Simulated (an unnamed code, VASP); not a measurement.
**Sc: VASP beside the unnamed code**

POSCAR

```
Sc
1.0
    3.3280716152      0.0000000000      0.0000000000
   -1.6640358076      2.8821945644      0.0000000000
    0.0000000000      0.0000000000      5.2121495536
Sc
2
Direct
    0.3333333333      0.6666666667      0.2500000000
    0.6666666667      0.3333333333      0.7500000000
```

INCAR.step1

```
PREC = Accurate
ENCUT = 520
ISMEAR = -1
SIGMA = 0.6
LREAL = False
LASPH = True
NELM = 60
NBANDS = 18
GGA = PE
ALGO = Normal
EDIFF = 1E-4
LWAVE = True
LCHARG = False
```

File INCAR.step2:

```
PREC = Accurate
ENCUT = 520
EDIFF = 1E-6
ISMEAR = -1
SIGMA = 0.6
LREAL = False
LASPH = True
NELM = 60
ALGO = Normal
ISIF = 2
LWAVE = False
LCHARG = False
METAGGA = R2SCAN
LMIXTAU = True
NBANDS = 18
ISTART = 1
```

The input KPOINTS:

```
regular mesh
0
Gamma
  11 11 6
```

Input for the unnamed code:

```yaml
crystal:
  lattice:
    - [3.3280716152, 0.0, 0.0]
    - [-1.6640358076, 2.8821945644, 0.0]
    - [0.0, 0.0, 5.2121495536]
  atoms:
    - { symbol: Sc, position: [0.3333333333, 0.6666666667, 0.25] }
    - { symbol: Sc, position: [0.6666666667, 0.3333333333, 0.75] }
hamiltonian:
  xc: r2scan
  pseudopotentials:
    kind: paw
    paw:
      Sc: "pseudopotentials/Sc.paw"
basis:
  ecutwfc: 500
  fft_grid_basis: typed
kpoints:
  mp_grid: { grid: [11, 11, 6], shift: [0, 0, 0] }
magnetization:
  spin_polarized: false
scf:
  occupations: { method: fermi_dirac, width: 0.6 }
  lower_state_search: "off"
output:
  stress: true
```

Alike in both runs: task single point; functional r2SCAN; k mesh 11 × 11 × 6; occupations fermi-dirac, width 0.6 eV; no spin polarisation.

|  | VASP | unnamed code |
| --- | --- | --- |
| version | VASP 6.6.1 | unnamed code |
| potentials or method | VASP PAW PBE potentials, release 64 (Sc_sv) | plane waves (500 eV) with PAW, scalar-relativistic |
| plane-wave cutoff (eV) | 520 | 500 |
| valence electrons in the cell | 22 | 22 |

|  | VASP | unnamed code | unnamed code less VASP |
| --- | --- | --- | --- |
| pressure (GPa) | 3.6 | 3.4 | -0.15 |
| traceless stress, the component that is largest in VASP (GPa) | 1.46 | 1.45 | -0.008 |

VASP's potentials were made for PBE, not for r2SCAN.

How long it took:

|  | VASP | unnamed code |
| --- | --- | --- |
| wall time | not given | 3.4 s |
| run on | 1 core | 2 threads |
| processor | Intel Xeon 6975P-C (Granite Rapids) | Arm Neoverse V2 |
| launch command | `mpirun -np 1 vasp_std > vasp.out` | `dft run input.yaml --threads 2 --pin off --max-ram 5120MiB --backend cpu --events-out ev --progress --plain --runs-dir out` |

Each run was timed once on a host shared with other jobs, which can slow it. A time includes anything else that the run computed. The unnamed code was a development build.
